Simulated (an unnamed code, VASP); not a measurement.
# Two plane-wave programs on SnSe

POSCAR

```
SnSe
1.0
    0.0000000000      3.3972932298      3.3972932298
    3.3972932298      0.0000000000      3.3972932298
    3.3972932298      3.3972932298      0.0000000000
Sn Se
1 1
Direct
    0.0000000000      0.0000000000      0.0000000000
    0.2500000000      0.2500000000      0.2500000000
```

The input INCAR.step1:

```
  ALGO = Normal
  EDIFF = 1E-4
  ENCUT = 520
  GGA = PE
  ISMEAR = -1
  LASPH = True
  LCHARG = False
  LREAL = False
  LWAVE = True
  NBANDS = 17
  NELM = 60
  PREC = Accurate
  SIGMA = 0.02
```

INCAR.step2

```
  ALGO = Normal
  EDIFF = 1E-6
  ENCUT = 520
  ISIF = 2
  ISMEAR = -1
  ISTART = 1
  LASPH = True
  LCHARG = True
  LELF = True
  LMIXTAU = True
  LREAL = False
  LVHAR = True
  LWAVE = False
  METAGGA = R2SCAN
  NBANDS = 17
  NELM = 60
  PREC = Accurate
  SIGMA = 0.02
```

The input KPOINTS:

```
k-points
0
Gamma
  6 6 6
```

Input for the unnamed code:

```yaml
crystal:
  lattice:
    - [0.0, 3.3972932298, 3.3972932298]
    - [3.3972932298, 0.0, 3.3972932298]
    - [3.3972932298, 3.3972932298, 0.0]
  atoms:
    - { symbol: Sn, position: [0.0, 0.0, 0.0] }
    - { symbol: Se, position: [0.25, 0.25, 0.25] }
kpoints:
  mp_grid: { grid: [6, 6, 6] }
hamiltonian:
  xc: r2scan
scf:
  occupations: { method: fermi_dirac, width: 0.02 }
  n_extra_bands: 4
output:
  forces: true
  stress: true
  eigenvalues: true
```

Alike in both runs: task single point; functional r2SCAN; k mesh 6 × 6 × 6; occupations fermi-dirac, width 0.02 eV; no spin polarisation.

```csv
,VASP,unnamed code
version,VASP 6.6.1,unnamed code
potentials or method,"VASP PAW PBE potentials, release 64 (Sn_d, Se)","plane waves, PAW"
plane-wave cutoff (eV),520,500
valence electrons in the cell,20,30
```

```csv
,VASP,unnamed code,unnamed code less VASP
pressure (GPa),-1.0,-0.9,+0.01
```

VASP's potentials were made for PBE, not for r2SCAN. With one functional, cell and mesh, what is left measures potentials, basis and numerics. VASP's potentials hold 20 valence electrons a cell and the unnamed code's 30, so a difference there can come from the potentials and not from the codes.

How long it took:

|  | unnamed code | VASP |
| --- | --- | --- |
| wall time | 2.8 s | not given |
| run on | 2 threads | 1 core |
| processor | Arm Neoverse V2 | Intel Xeon 6975P-C (Granite Rapids) |
| launch command | `dft run input.yaml --threads 2 --pin off --max-ram 2764MiB --backend cpu --events-out ev --progress --plain --runs-dir out` | `mpirun -np 1 vasp_std > vasp.out` |

Each run was timed once on a host shared with other jobs, which can slow it. A run may also have computed things that aren't shown. The unnamed code was a development build. These times show the scale of the cost.
